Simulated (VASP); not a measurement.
# Si (Fd-3m) in VASP: single point with LDA

Aim: the single point of Si with LDA.

Everything below comes from runs of VASP 6.6.1. Logs are shortened: lines on timing, memory, paths and dates and some standing lists are left out, and cuts for length are marked.

## 1. The cell of the first run

Symmetry: Fd-3m, No. 227, cubic system. Conventional cell: a = 5.401 Å, b = 5.401 Å, c = 5.401 Å, α = 90.00°, β = 90.00°, γ = 90.00°. Within 3.1 Å of Si (site symmetry -43m) lie 4 Si at 2.34 Å.

## 2. Single point, LDA

INCAR

```
SYSTEM = Si
PREC = Accurate
ENCUT = 500
EDIFF = 1E-6
ISMEAR = 0
SIGMA = 0.02
LREAL = .FALSE.
LASPH = .TRUE.
NELM = 120
ALGO = Normal
ISIF = 2
LWAVE = .FALSE.
LCHARG = .TRUE.
GGA = CA
LELF = .TRUE.
LVHAR = .TRUE.
NBANDS = 11
GGA_COMPAT = .FALSE.
```

KPOINTS

```
Automatic mesh
0
G
  12 12 12
  0 0 0
```

POSCAR

```
Si
1.0
    0.0000000000      2.7007329269      2.7007329269
    2.7007329269      0.0000000000      2.7007329269
    2.7007329269      2.7007329269      0.0000000000
Si
2
Direct
    0.0000000000      0.0000000000      0.0000000000
    0.2500000000      0.2500000000      0.2500000000
```

Potentials or basis: VASP PAW LDA potentials, release 64 (Si).

Run with:

```bash
$ cat potpaw_LDA.64/Si/POTCAR > POTCAR
$ mpirun -np 1 vasp_std > vasp.out
```

OUTCAR:

```text
SYSTEM = Si
   PREC = Accurate
   ENCUT = 500
   EDIFF = 1E-6
   ISMEAR = 0
   LREAL = .FALSE.
   LASPH = .TRUE.
   NELM = 120
   ISIF = 2
   GGA = CA

 ion  position               nearest neighbor table
   1  0.000  0.000  0.000-   2 2.34   2 2.34   2 2.34   2 2.34
   2  0.250  0.250  0.250-   1 2.34   1 2.34   1 2.34   1 2.34

  LATTYP: Found a face centered cubic cell.
 ALAT       =     5.4014658538

  Lattice vectors:

 A1 = (   0.0000000000,   2.7007329269,   2.7007329269)
 A2 = (   2.7007329269,   0.0000000000,   2.7007329269)
 A3 = (   2.7007329269,   2.7007329269,   0.0000000000)

Analysis of symmetry for initial positions (statically):
=====================================================================
 Subroutine PRICEL returns:
 Original cell was already a primitive cell.

 Routine SETGRP: Setting up the symmetry group for a
 face centered cubic supercell.

 Subroutine GETGRP returns: Found 48 space group operations
 (whereof 24 operations were pure point group operations)
 out of a pool of 48 trial point group operations.

The static configuration has the point symmetry T_d .
 The point group associated with its full space group is O_h .

Analysis of symmetry for dynamics (positions and initial velocities):
=====================================================================
 Subroutine PRICEL returns:
 Original cell was already a primitive cell.

 Routine SETGRP: Setting up the symmetry group for a
 face centered cubic supercell.

 Subroutine GETGRP returns: Found 48 space group operations
 (whereof 24 operations were pure point group operations)
 out of a pool of 48 trial point group operations.

The dynamic configuration has the point symmetry T_d .
 The point group associated with its full space group is O_h .

 Subroutine INISYM returns: Found 48 space group operations
 (whereof 24 operations are pure point group operations),
 and found     1 'primitive' translations

----------------------------------------------------------------------------------------

                                     Primitive cell

  volume of cell :      39.3981

  direct lattice vectors                    reciprocal lattice vectors
     0.000000000  2.700732927  2.700732927    -0.185134929  0.185134929  0.185134929
     2.700732927  0.000000000  2.700732927     0.185134929 -0.185134929  0.185134929
     2.700732927  2.700732927  0.000000000     0.185134929  0.185134929 -0.185134929

  length of vectors
     3.819413134  3.819413134  3.819413134     0.320663104  0.320663104  0.320663104

  position of ions in fractional coordinates (direct lattice)
     0.000000000  0.000000000  0.000000000
     0.250000000  0.250000000  0.250000000

  ion indices of the primitive-cell ions
   primitive index   ion index
                 1           1
                 2           2

----------------------------------------------------------------------------------------

 KPOINTS: Automatic mesh

Automatic generation of k-mesh.
 Grid dimensions read from file:
 generate k-points for:   12   12   12

 Generating k-lattice:

  Cartesian coordinates                     Fractional coordinates (reciprocal lattice)
    -0.015427911  0.015427911  0.015427911     0.083333333  0.000000000  0.000000000
     0.015427911 -0.015427911  0.015427911     0.000000000  0.083333333  0.000000000
     0.015427911  0.015427911 -0.015427911     0.000000000  0.000000000  0.083333333

  Length of vectors
     0.026721925  0.026721925  0.026721925

  Shift w.r.t. Gamma in fractional coordinates (k-lattice)
     0.000000000  0.000000000  0.000000000

 Subroutine IBZKPT returns following result:
 ===========================================

 Found     72 irreducible k-points:

 Following reciprocal coordinates:
            Coordinates               Weight
  0.000000  0.000000  0.000000      1.000000
  0.083333  0.000000  0.000000      8.000000
  0.166667  0.000000  0.000000      8.000000
  0.250000  0.000000  0.000000      8.000000
  0.333333  0.000000  0.000000      8.000000
  0.416667  0.000000  0.000000      8.000000
[... 16 lines left out ...]
  0.500000  0.166667  0.000000     24.000000
 -0.416667  0.166667  0.000000     24.000000
 [... further k-points ...]
   k-points           NKPTS =     72   k-points in BZ     NKDIM =     72   number of bands    NBANDS=     11
   number of dos      NEDOS =    301   number of ions     NIONS =      2
   total plane-waves  NPLWV =  21952
   dimension x,y,z NGX =    28 NGY =   28 NGZ =   28
   dimension x,y,z NGXF=    56 NGYF=   56 NGZF=   56
   ions per type =               2
   NGX,Y,Z   is equivalent  to a cutoff of  12.19, 12.19, 12.19 a.u.
   NGXF,Y,Z  is equivalent  to a cutoff of  24.37, 24.37, 24.37 a.u.
 SYSTEM =  Si
   PREC   = accura    normal or accurate (medium, high low for compatibility)
   ISTART =      0    job   : 0-new  1-cont  2-samecut
   ICHARG =      2    charge: 1-file 2-atom 10-const
   ISPIN  =      1    spin polarized calculation?
   LNONCOLLINEAR =      F non collinear calculations
   LSORBIT =      F    spin-orbit coupling
   LASPH  =      T    aspherical Exc in radial PAW
   ENCUT  =  500.0 eV  36.75 Ry    6.06 a.u.   6.96  6.96  6.96*2*pi/ulx,y,z
   NELM   =    120;   NELMIN=  2; NELMDL= -5     # of ELM steps
   EDIFF  = 0.1E-05   stopping-criterion for ELM
   LREAL  =      F    real-space projection
   EDIFFG = 0.1E-04   stopping-criterion for IOM
   NSW    =      0    number of steps for IOM
   IBRION =     -1    ionic relax: 0-MD 1-quasi-New 2-CG
   NFREE  =      0    steps in history (QN), initial steepest desc. (CG)
   ISIF   =      2    stress and relaxation
   ISYM   =      2    0-nonsym 1-usesym 2-fastsym
   POTIM  = 0.5000    time-step for ionic-motion
   TEBEG  =    0.0;   TEEND  =   0.0 temperature during run
   PSTRESS=    0.0 pullay stress
   NELECT =       8.0000    total number of electrons
   NUPDOWN=      -1.0000    fix difference up-down
   EMIN   =  10.00;   EMAX   =-10.00  energy-range for DOS
   EFERMI =   0.00;   METHOD = LEGACY
   ISMEAR =     0;   SIGMA  =   0.02  broadening in eV -4-tet -1-fermi 0-gaus
   EFERMI_NEDOS =   21; number of points for ismear=-14 and -15
   IALGO  =     38    algorithm
   IMIX   =      4    mixing-type and parameters
     AMIX     =   0.40;   BMIX     =  1.00
     AMIX_MAG =   1.60;   BMIX_MAG =  1.00
  volume/ion in A,a.u.               =      19.70       132.94
  Fermi-wavevector in a.u.,A,eV,Ry     =   0.962232  1.818355 12.597507  0.925891
  Thomas-Fermi vector in A             =   2.091673
   LORBIT       =      0    0 simple, 1 ext, 2 COOP (PROOUT), +10 PAW based schemes
   GGA     = CA    functional components
   LHFCALC =     F    Hartree Fock is set to
   AEXX    =    0.0000 exact exchange contribution
   IVDW    =     0    specifies the selected vdW correction
   LEPSILON=     F    determine dielectric tensor
   LRPA    =     F    only Hartree local field effects (RPA)
 non-spin polarized calculation
 Gauss-broadening in eV      SIGMA  =   0.02
  energy-cutoff  :      500.00
  volume of cell :       39.40
 maximum number of plane-waves:      1018
   NGX = 13   NGY = 13   NGZ = 13

 number of electron       8.0000001 magnetization

 Free energy of the ion-electron system (eV)
  ---------------------------------------------------
  ext. energy  EPLUGINS =         0.00000000
  ---------------------------------------------------
  free energy    TOTEN  =       -11.91969764 eV

  energy without entropy =      -11.91969764  energy(sigma->0) =      -11.91969764

 E-fermi :   6.0960     XC(G=0):  -9.6668

 val. band max:        5.9359402345   @ k =   0.0000   0.0000   0.0000
 cond. band min:       6.3775087252   @ k =   0.4167   0.4167   0.0000
 fundamental gap:      0.4415684907
 Fermi energy:         6.0959738442

 k-point     1 :       0.0000    0.0000    0.0000
  band No.  band energies     occupation
      1      -6.1325      2.00000
      2       5.9359      2.00000
      3       5.9359      2.00000
      4       5.9359      2.00000
      5       8.4670      0.00000
      6       8.4670      0.00000
      7       8.4670      0.00000
      8       9.3313      0.00000
      9      13.6722      0.00000
     10      13.6722      0.00000
     11      13.6827      0.00000

 k-point     2 :       0.0833    0.0000    0.0000
  band No.  band energies     occupation
      1      -6.0402      2.00000
      2       5.0670      2.00000
      3       5.7893      2.00000
      4       5.7893      2.00000
      5       8.5134      0.00000
      6       8.6821      0.00000
      7       8.6821      0.00000
      8       9.9863      0.00000
      9      13.3857      0.00000
     10      13.3857      0.00000
     11      14.0819      0.00000

 k-point     3 :       0.1667    0.0000    0.0000
  band No.  band energies     occupation
      1      -5.7661      2.00000
      2       3.5279      2.00000
      3       5.4784      2.00000
      4       5.4784      2.00000
      5       8.2503      0.00000
      6       9.1221      0.00000
      7       9.1221      0.00000
      8      11.3952      0.00000
      9      12.9992      0.00000
     10      12.9992      0.00000
     11      14.8516      0.00000

 k-point     4 :       0.2500    0.0000    0.0000
  band No.  band energies     occupation
      1      -5.3207      2.00000
      2       1.9636      2.00000
      3       5.1666      2.00000
      4       5.1666      2.00000
      5       7.9209      0.00000
      6       9.4120      0.00000
      7       9.4120      0.00000
      8      12.8334      0.00000
      9      13.1058      0.00000
     10      13.1058      0.00000
     11      14.7672      0.00000

 k-point     5 :       0.3333    0.0000    0.0000
  band No.  band energies     occupation
      1      -4.7334      2.00000
      2       0.5377      2.00000
      3       4.9251      2.00000
      4       4.9251      2.00000
      5       7.6511      0.00000
      6       9.4008      0.00000
      7       9.4008      0.00000
      8      13.6759      0.00000
      9      13.9056      0.00000
     10      13.9056      0.00000
     11      14.9723      0.00000
[... 211 lines left out ...]
 k-point    21 :       0.3333    0.1667    0.0000
  band No.  band energies     occupation
      1      -4.8137      2.00000
      2       1.4653      2.00000
      3       3.9062      2.00000
      4       4.1613      2.00000
      5       7.8196      0.00000
      6       9.9543      0.00000
      7      10.4118      0.00000
      8      10.9948      0.00000
      9      15.0176      0.00000
     10      15.0872      0.00000
     11      16.2356      0.00000

 k-point    22 :       0.4167    0.1667    0.0000
  band No.  band energies     occupation
      1      -4.1945      2.00000
      2       0.2096      2.00000
      3       3.4597      2.00000
      4       4.0782      2.00000
      5       7.8592      0.00000
      6      10.1669      0.00000
      7      10.8038      0.00000
      8      10.9254      0.00000
      9      15.7212      0.00000
     10      16.1401      0.00000
     11      16.7694      0.00000

 k-point    23 :       0.5000    0.1667    0.0000
  band No.  band energies     occupation
      1      -3.5960      2.00000
      2      -0.7450      2.00000
      3       3.1092      2.00000
      4       4.1346      2.00000
      5       7.8916      0.00000
      6      10.0113      0.00000
      7      10.5231      0.00000
      8      12.3122      0.00000
      9      15.2565      0.00000
     10      16.4170      0.00000
     11      17.6818      0.00000

 k-point    24 :      -0.4167    0.1667    0.0000
  band No.  band energies     occupation
      1      -3.4773      2.00000
      2      -0.9098      2.00000
      3       2.8900      2.00000
      4       4.3229      2.00000
      5       8.0445      0.00000
      6       9.9555      0.00000
      7      10.2933      0.00000
      8      13.8706      0.00000
      9      14.4281      0.00000
     10      14.7106      0.00000
     11      17.0343      0.00000

 [... further k-points ...]
[... 5 lines left out ...]
  --------------------------------------------------------------------------------------
  -------------------------------------------------------------------------------------
  Total        0.0178114      0.0178114      0.0178114      0.0000000      0.0000000     -0.0000000
  in kB        0.7243256      0.7243256      0.7243256      0.0000000      0.0000000     -0.0000000
  external PRESSURE =       0.7243256 kB  Pullay stress =       0.0000000 kB

 VOLUME and BASIS-vectors are now :
 -----------------------------------------------------------------------------
  energy-cutoff  :      500.00
  volume of cell :       39.40
      direct lattice vectors                 reciprocal lattice vectors
     0.000000000  2.700732927  2.700732927    -0.185134929  0.185134929  0.185134929
     2.700732927  0.000000000  2.700732927     0.185134929 -0.185134929  0.185134929
     2.700732927  2.700732927  0.000000000     0.185134929  0.185134929 -0.185134929

 POSITION                                       TOTAL-FORCE (eV/Angst)
 -----------------------------------------------------------------------------------
      0.00000      0.00000      0.00000        -0.000000     -0.000000     -0.000000
      1.35037      1.35037      1.35037         0.000000      0.000000      0.000000
 -----------------------------------------------------------------------------------
    total drift:                                0.000000      0.000000     -0.000000

  FREE ENERGIE OF THE ION-ELECTRON SYSTEM (eV)
  ---------------------------------------------------
  free  energy   TOTEN  =       -11.9196976409 eV

  energy  without entropy=      -11.9196976409  energy(sigma->0) =      -11.91969764
```

Run time: 18 s. Hardware: 1 thread of Intel Xeon 8481C, shared host; peak memory 0.14 GiB.

What came out:

* Free energy: -11.9197 eV
* Pressure: 0.1 GPa
* Band gap on the k mesh: 0.44 eV (least direct gap 2.53 eV)

Levels at points of the mesh, in eV from the valence-band top:
```tsv
k point	band 2	band 3	band 4	band 5	band 6	band 7
(0.00, 0.00, 0.00)	0.00	0.00	0.00	2.53	2.53	2.53
(0.50, 0.00, 0.00)	-7.07	-1.21	-1.21	1.49	3.29	3.29
(0.50, 0.50, 0.00)	-7.87	-2.90	-2.90	0.57	0.57	10.12
```

A k mesh can miss the band edges.
